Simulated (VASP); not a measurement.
# PdF (CsCl type) (Pm-3m) in VASP: notebook, part 2 of 2

VASP 6.6.1.

## Step 5: Single point, PBEsol (10.62 Å³/atom)

This run uses another cell than the first one, of 10.62 Å³/atom.

Contents of INCAR:

```
SYSTEM = PdF
PREC     = Accurate       ! precision mode
ENCUT    = 600            ! plane-wave cutoff, eV
EDIFF    = 1E-6           ! SCF threshold, eV
ISMEAR   = -1             ! smearing method
SIGMA    = 0.05           ! smearing width, eV
LREAL    = .FALSE.        ! projectors in reciprocal space
LASPH    = .TRUE.         ! aspherical terms in the spheres
NELM     = 120            ! most SCF steps
ALGO     = Normal         ! electronic algorithm
ISIF     = 2              ! what is computed and relaxed
LWAVE    = .FALSE.        ! write WAVECAR
LCHARG   = .FALSE.        ! write CHGCAR
GGA      = PS             ! functional
NBANDS   = 16             ! bands
GGA_COMPAT= .FALSE.
```

Contents of KPOINTS:

```
Automatic mesh
0
G
  14 14 14
  0 0 0
```

Contents of POSCAR:

```
PdF
1.0
    2.7696565526      0.0000000000      0.0000000000
    0.0000000000      2.7696565526      0.0000000000
    0.0000000000      0.0000000000      2.7696565526
Pd F
1 1
Direct
    0.0000000000      0.0000000000      0.0000000000
    0.5000000000      0.5000000000      0.5000000000
```

Potentials or basis: VASP PAW PBE potentials, release 64 (Pd, F).

Command:

```
$ cat potpaw_PBE.64/Pd/POTCAR potpaw_PBE.64/F/POTCAR > POTCAR
$ mpirun -np 1 vasp_std > vasp.out
```

OUTCAR:

```text
SYSTEM = PdF
   PREC = Accurate
   ENCUT = 600
   EDIFF = 1E-6
   ISMEAR = -1
   LREAL = .FALSE.
   LASPH = .TRUE.
   NELM = 120
   ISIF = 2
   GGA = PS

 ion  position               nearest neighbor table
   1  0.000  0.000  0.000-   2 2.40   2 2.40   2 2.40   2 2.40   2 2.40   2 2.40   2 2.40   2 2.40

   2  0.500  0.500  0.500-   1 2.40   1 2.40   1 2.40   1 2.40   1 2.40   1 2.40   1 2.40   1 2.40

  LATTYP: Found a simple cubic cell.
 ALAT       =     2.7696565526

  Lattice vectors:

 A1 = (   2.7696565526,   0.0000000000,   0.0000000000)
 A2 = (   0.0000000000,   2.7696565526,   0.0000000000)
 A3 = (   0.0000000000,   0.0000000000,   2.7696565526)

Analysis of symmetry for initial positions (statically):
=====================================================================
 Subroutine PRICEL returns:
 Original cell was already a primitive cell.

 Routine SETGRP: Setting up the symmetry group for a
 simple cubic supercell.

 Subroutine GETGRP returns: Found 48 space group operations
 (whereof 48 operations were pure point group operations)
 out of a pool of 48 trial point group operations.

The static configuration has the point symmetry O_h .

Analysis of symmetry for dynamics (positions and initial velocities):
=====================================================================
 Subroutine PRICEL returns:
 Original cell was already a primitive cell.

 Routine SETGRP: Setting up the symmetry group for a
 simple cubic supercell.

 Subroutine GETGRP returns: Found 48 space group operations
 (whereof 48 operations were pure point group operations)
 out of a pool of 48 trial point group operations.

The dynamic configuration has the point symmetry O_h .

 Subroutine INISYM returns: Found 48 space group operations
 (whereof 48 operations are pure point group operations),
 and found     1 'primitive' translations

----------------------------------------------------------------------------------------

                                     Primitive cell

  volume of cell :      21.2460

  direct lattice vectors                    reciprocal lattice vectors
     2.769656553  0.000000000  0.000000000     0.361055597  0.000000000  0.000000000
     0.000000000  2.769656553  0.000000000     0.000000000  0.361055597  0.000000000
     0.000000000  0.000000000  2.769656553     0.000000000  0.000000000  0.361055597

  length of vectors
     2.769656553  2.769656553  2.769656553     0.361055597  0.361055597  0.361055597

  position of ions in fractional coordinates (direct lattice)
     0.000000000  0.000000000  0.000000000
     0.500000000  0.500000000  0.500000000

  ion indices of the primitive-cell ions
   primitive index   ion index
                 1           1
                 2           2

----------------------------------------------------------------------------------------

 KPOINTS: Automatic mesh

Automatic generation of k-mesh.
 Grid dimensions read from file:
 generate k-points for:   14   14   14

 Generating k-lattice:

  Cartesian coordinates                     Fractional coordinates (reciprocal lattice)
     0.025789685  0.000000000  0.000000000     0.071428571  0.000000000  0.000000000
     0.000000000  0.025789685  0.000000000     0.000000000  0.071428571  0.000000000
     0.000000000  0.000000000  0.025789685     0.000000000  0.000000000  0.071428571

  Length of vectors
     0.025789685  0.025789685  0.025789685

  Shift w.r.t. Gamma in fractional coordinates (k-lattice)
     0.000000000  0.000000000  0.000000000

 Subroutine IBZKPT returns following result:
 ===========================================

 Found    120 irreducible k-points:

 Following reciprocal coordinates:
            Coordinates               Weight
  0.000000  0.000000  0.000000      1.000000
  0.071429  0.000000  0.000000      6.000000
  0.142857  0.000000  0.000000      6.000000
  0.214286  0.000000  0.000000      6.000000
  0.285714  0.000000  0.000000      6.000000
  0.357143  0.000000  0.000000      6.000000
[... 16 lines left out ...]
  0.285714  0.214286  0.000000     24.000000
  0.357143  0.214286  0.000000     24.000000
 [... further k-points ...]
   k-points           NKPTS =    120   k-points in BZ     NKDIM =    120   number of bands    NBANDS=     16
   number of dos      NEDOS =    301   number of ions     NIONS =      2
   total plane-waves  NPLWV =  13824
   dimension x,y,z NGX =    24 NGY =   24 NGZ =   24
   dimension x,y,z NGXF=    48 NGYF=   48 NGZF=   48
   ions per type =               1   1
   NGX,Y,Z   is equivalent  to a cutoff of  14.41, 14.41, 14.41 a.u.
   NGXF,Y,Z  is equivalent  to a cutoff of  28.81, 28.81, 28.81 a.u.
 SYSTEM =  PdF
   PREC   = accura    normal or accurate (medium, high low for compatibility)
   ISTART =      0    job   : 0-new  1-cont  2-samecut
   ICHARG =      2    charge: 1-file 2-atom 10-const
   ISPIN  =      1    spin polarized calculation?
   LNONCOLLINEAR =      F non collinear calculations
   LSORBIT =      F    spin-orbit coupling
   LASPH  =      T    aspherical Exc in radial PAW
   ENCUT  =  600.0 eV  44.10 Ry    6.64 a.u.   5.53  5.53  5.53*2*pi/ulx,y,z
   NELM   =    120;   NELMIN=  2; NELMDL= -5     # of ELM steps
   EDIFF  = 0.1E-05   stopping-criterion for ELM
   LREAL  =      F    real-space projection
   EDIFFG = 0.1E-04   stopping-criterion for IOM
   NSW    =      0    number of steps for IOM
   IBRION =     -1    ionic relax: 0-MD 1-quasi-New 2-CG
   NFREE  =      0    steps in history (QN), initial steepest desc. (CG)
   ISIF   =      2    stress and relaxation
   ISYM   =      2    0-nonsym 1-usesym 2-fastsym
   POTIM  = 0.5000    time-step for ionic-motion
   TEBEG  =    0.0;   TEEND  =   0.0 temperature during run
   PSTRESS=    0.0 pullay stress
   NELECT =      17.0000    total number of electrons
   NUPDOWN=      -1.0000    fix difference up-down
   EMIN   =  10.00;   EMAX   =-10.00  energy-range for DOS
   EFERMI =   0.00;   METHOD = LEGACY
   ISMEAR =    -1;   SIGMA  =   0.05  broadening in eV -4-tet -1-fermi 0-gaus
   EFERMI_NEDOS =   21; number of points for ismear=-14 and -15
   IALGO  =     38    algorithm
   IMIX   =      4    mixing-type and parameters
     AMIX     =   0.40;   BMIX     =  1.00
     AMIX_MAG =   1.60;   BMIX_MAG =  1.00
  volume/ion in A,a.u.               =      10.62        71.69
  Fermi-wavevector in a.u.,A,eV,Ry     =   1.519842  2.872086 31.428382  2.309921
  Thomas-Fermi vector in A             =   2.628774
   LORBIT       =      0    0 simple, 1 ext, 2 COOP (PROOUT), +10 PAW based schemes
   GGA     = PS    functional components
   LHFCALC =     F    Hartree Fock is set to
   AEXX    =    0.0000 exact exchange contribution
   IVDW    =     0    specifies the selected vdW correction
   LEPSILON=     F    determine dielectric tensor
   LRPA    =     F    only Hartree local field effects (RPA)
 non-spin polarized calculation
  energy-cutoff  :      600.00
  volume of cell :       21.25
 maximum number of plane-waves:       739
 NGX is ok and might be reduce to    24

 number of electron      17.0000005 magnetization

 Free energy of the ion-electron system (eV)
  ---------------------------------------------------
  ext. energy  EPLUGINS =         0.00000000
  ---------------------------------------------------
  free energy    TOTEN  =        -8.07490155 eV

  energy without entropy =       -8.03527186  energy(sigma->0) =       -8.05508670

 E-fermi :   7.9941     XC(G=0): -13.2052

 val. band max:        7.9845307664   @ k =   0.4286   0.2857   0.2143
 cond. band min:       7.9945295505   @ k =   0.3571   0.2857   0.2857
 fundamental gap:      0.0099987841
 Fermi energy:         7.9941257851

 k-point     1 :       0.0000    0.0000    0.0000
  band No.  band energies     occupation
      1     -16.2009      2.00000
      2       3.2924      2.00000
      3       3.2924      2.00000
      4       3.2924      2.00000
      5       4.0857      2.00000
      6       4.0857      2.00000
[... 8 lines left out ...]
     15      26.7012      0.00000
     16      34.7045      0.00000
[... 419 lines left out ...]
 k-point    24 :       0.3571    0.2143    0.0000
  band No.  band energies     occupation
      1     -15.7528      2.00000
      2       0.6713      2.00000
      3       2.1242      2.00000
      4       3.0033      2.00000
      5       4.9546      2.00000
      6       6.7837      2.00000
[... 8 lines left out ...]
     15      32.2558      0.00000
     16      32.4930      0.00000

 [... further k-points ...]

------------------------ aborting loop because EDIFF is reached ----------------------------------------

  FORCE on cell =-STRESS in cart. coord.  units (eV):
  Direction    XX          YY          ZZ          XY          YZ          ZX
  --------------------------------------------------------------------------------------
  -------------------------------------------------------------------------------------
  Total        2.9515933      2.9515933      2.9515933     -0.0000000      0.0000000     -0.0000000
  in kB      222.5816440    222.5816440    222.5816440     -0.0000000      0.0000000     -0.0000000
  external PRESSURE =     222.5816440 kB  Pullay stress =       0.0000000 kB

 VOLUME and BASIS-vectors are now :
 -----------------------------------------------------------------------------
  energy-cutoff  :      600.00
  volume of cell :       21.25
      direct lattice vectors                 reciprocal lattice vectors
     2.769656553  0.000000000  0.000000000     0.361055597  0.000000000  0.000000000
     0.000000000  2.769656553  0.000000000     0.000000000  0.361055597  0.000000000
     0.000000000  0.000000000  2.769656553     0.000000000  0.000000000  0.361055597

 POSITION                                       TOTAL-FORCE (eV/Angst)
 -----------------------------------------------------------------------------------
      0.00000      0.00000      0.00000         0.000000      0.000000      0.000000
      1.38483      1.38483      1.38483         0.000000      0.000000      0.000000
 -----------------------------------------------------------------------------------
    total drift:                                0.000000      0.000000     -0.000000

  FREE ENERGIE OF THE ION-ELECTRON SYSTEM (eV)
  ---------------------------------------------------
  free  energy   TOTEN  =        -8.0749015474 eV

  energy  without entropy=       -8.0352718575  energy(sigma->0) =       -8.05508670
```

It took 33 s on 1 thread of Intel Xeon 8481C, shared host; peak memory 0.18 GiB.

What came out:

```yaml
Free_energy: -8.0749 eV
Pressure: 22.3 GPa
Band_gap_on_the_k_mesh: zero (an odd number of electrons rules out a gap without spin polarisation)
```

Levels at points of the mesh, in eV from the Fermi level:
```tsv
k point	band 6	band 7	band 8	band 9	band 10	band 11	band 12	band 13
(0.00, 0.00, 0.00)	-3.91	-1.17	-0.29	-0.29	-0.29	17.89	17.89	18.71
(0.50, 0.00, 0.00)	-0.56	-0.15	0.02	0.02	5.14	6.88	14.83	17.92
(0.50, 0.50, 0.00)	-2.48	-1.33	-1.33	0.63	8.23	9.66	9.66	17.35
(0.50, 0.50, 0.50)	0.23	0.23	0.70	0.70	8.34	8.34	8.34	16.23
```

Caveat: the cell stands under pressure; the PAW data sets were made with another functional, which shifts forces and pressure a little; an odd number of electrons without spin polarisation forces a metal; a magnetic or distorted state may lie lower.

## Step 6: Single point, PBEsol (7.00 Å³/atom)

This run uses another cell than the first one, of 7.00 Å³/atom.

Contents of INCAR:

```
SYSTEM = PdF
PREC = Accurate
ENCUT = 600
EDIFF = 1E-6
ISMEAR = -1
SIGMA = 0.05
LREAL = .False.
LASPH = .True.
NELM = 120
ALGO = Normal
ISIF = 2
LWAVE = .False.
LCHARG = .False.
GGA = PS
NBANDS = 16
GGA_COMPAT = .False.
```

Contents of KPOINTS:

```
Automatic mesh
0
Gamma
  14 14 14
  0 0 0
```

Contents of POSCAR:

```
PdF
1.0
    2.4103180818      0.0000000000      0.0000000000
    0.0000000000      2.4103180818      0.0000000000
    0.0000000000      0.0000000000      2.4103180818
Pd F
1 1
Direct
    0.0000000000      0.0000000000      0.0000000000
    0.5000000000      0.5000000000      0.5000000000
```

Potentials or basis: VASP PAW PBE potentials, release 64 (Pd, F).

Command:

```
$ cat potpaw_PBE.64/Pd/POTCAR potpaw_PBE.64/F/POTCAR > POTCAR
$ mpirun -np 1 vasp_std > vasp.out
```

Run time: 13 s. Hardware: 1 thread of Intel Xeon 8481C, shared host; peak memory 0.15 GiB.

Results (log left out):

```
Free energy            : -3.1076 eV
Pressure               : 278.8 GPa
Band gap on the k mesh : zero (an odd number of electrons rules out a gap without spin polarisation)
```

Levels at points of the mesh, in eV from the Fermi level:
```
           k point  band 5  band 6  band 7  band 8  band 9  band 10  band 11  band 12  band 13  band 14
(0.00, 0.00, 0.00)   -7.78   -7.78   -0.69   -0.69   -0.69    -0.05    20.51    20.51    23.93    23.93
(0.50, 0.00, 0.00)   -6.81   -0.98   -0.34    0.06    0.06     7.17    10.90    13.17    20.24    20.24
(0.50, 0.50, 0.00)   -6.07   -4.24   -2.95   -2.95    1.32    12.04    12.83    12.83    21.67    24.49
(0.50, 0.50, 0.50)    0.57    0.57    0.57    1.49    1.49     9.68     9.68     9.68    24.68    26.63
```

Caveat: the cell stands under pressure; the PAW data sets were made with another functional, which shifts forces and pressure a little; an odd number of electrons without spin polarisation forces a metal; a magnetic or distorted state may lie lower.

## Step 7: The runs side by side

| cell | gap on the mesh (eV) | pressure (GPa) |
| --- | --- | --- |
| a = 2.294 Å, 2 atoms | none | 512.4 |
| a = 2.770 Å, 2 atoms | none | 22.3 |
| a = 2.410 Å, 2 atoms | none | 278.8 |

Alike in all rows: task single point; level PBEsol; potentials or basis VASP PAW PBE potentials, release 64 (Pd, F); no spin polarisation; k mesh 14 × 14 × 14; cutoff (eV) 600; smearing fermi-dirac 0.05 eV.

Caveats: the cell stands under pressure; the PAW data sets were made with another functional, which shifts forces and pressure a little; an odd number of electrons without spin polarisation forces a metal; a magnetic or distorted state may lie lower.

Absolute energies hang on the potentials; compare differences alone.

The gap in the log of VASP goes by the Fermi energy; the results here count the filled bands.